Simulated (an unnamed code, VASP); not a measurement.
# One calculation of Cu3N, two programs

The input POSCAR:

```
Cu3N
1.0
    3.7650243226      0.0000000000      0.0000000000
    0.0000000000      3.7650243226      0.0000000000
    0.0000000000      0.0000000000      3.7650243226
Cu N
3 1
Direct
    0.5000000000      0.0000000000      0.0000000000
    0.0000000000      0.5000000000      0.0000000000
    0.0000000000      0.0000000000      0.5000000000
    0.0000000000      0.0000000000      0.0000000000
```

The input INCAR.step1:

```
PREC = Accurate
ENCUT = 520
EDIFF = 1E-5
ISMEAR = 0
SIGMA = 0.1
LREAL = F
LASPH = T
NELM = 120
ALGO = Normal
ISIF = 2
LWAVE = T
LCHARG = F
GGA = PE
NBANDS = 27
GGA_COMPAT = F
```

The input INCAR.step2:

```
PREC = Accurate
ENCUT = 520
EDIFF = 1E-6
ISMEAR = 0
SIGMA = 0.1
LREAL = F
LASPH = T
NELM = 120
ALGO = Normal
ISIF = 2
LWAVE = F
LCHARG = F
GGA = PE
LHFCALC = T
AEXX = 0.25
PRECFOCK = Normal
ISTART = 1
NBANDS = 27
GGA_COMPAT = F
```

File KPOINTS:

```
regular mesh
0
Gamma
  4 4 4
```

Input for the unnamed code:

```yaml
crystal:
  lattice:
    - [3.7650243226, 0.0, 0.0]
    - [0.0, 3.7650243226, 0.0]
    - [0.0, 0.0, 3.7650243226]
  atoms:
    - { symbol: Cu, position: [0.5, 0.0, 0.0] }
    - { symbol: Cu, position: [0.0, 0.5, 0.0] }
    - { symbol: Cu, position: [0.0, 0.0, 0.5] }
    - { symbol: "N", position: [0.0, 0.0, 0.0] }
basis:
  ecutwfc: 420
kpoints:
  mp_grid: { grid: [4, 4, 4] }
  band_path:
    path:
      - [0.0, 0.0, 0.0]
      - [0.0, 0.5, 0.0]
      - [0.5, 0.5, 0.0]
      - [0.5, 0.5, 0.5]
      - [0.0, -0.5, -0.5]
    npoints: 1
hamiltonian:
  xc: pbe0
scf:
  occupations: { method: gaussian, width: 0.1 }
  n_extra_bands: 5
output:
  eigenvalues: true
```

Alike in both runs: task single point; functional PBE0; k mesh 4 × 4 × 4; occupations gaussian, width 0.1 eV; no spin polarisation.

|  | VASP | unnamed code |
| --- | --- | --- |
| version | VASP 6.6.1 | unnamed code |
| potentials or method | VASP PAW PBE potentials, release 64 (Cu, N) | scalar-relativistic, plane waves, PAW |
| plane-wave cutoff (eV) | 520 | 420 |
| valence electrons in the cell | 38 | 62 |

|  | VASP | unnamed code | unnamed code less VASP |
| --- | --- | --- | --- |
| gap on the k mesh at the Fermi level (eV) | 1.52 | 1.46 | -0.064 |
| least direct gap on the mesh (eV) | 2.28 | 2.22 | -0.057 |

With one functional, cell and mesh, what is left measures potentials, basis and numerics. VASP's potentials hold 38 valence electrons a cell and the unnamed code's 62, so a difference there can come from the potentials and not from the codes.

Cost of the runs:

|  | unnamed code | VASP |
| --- | --- | --- |
| wall time | 72 s | not given |
| run on | 2 threads | 1 core |
| processor | Intel Xeon at 2.5 GHz (Skylake/Cascade Lake) | Intel Xeon 8259CL |
| launch command | `dft run input.yaml --threads 2 --pin off --max-ram 5120MiB --backend cpu --events-out ev --progress --plain --runs-dir out` | `mpirun -np 1 vasp_std > vasp.out` |

Each time is that of a single run on a host shared with other jobs, which can slow it. A run may also have computed things that aren't shown. The unnamed code was a development build. These times show the scale of the cost.
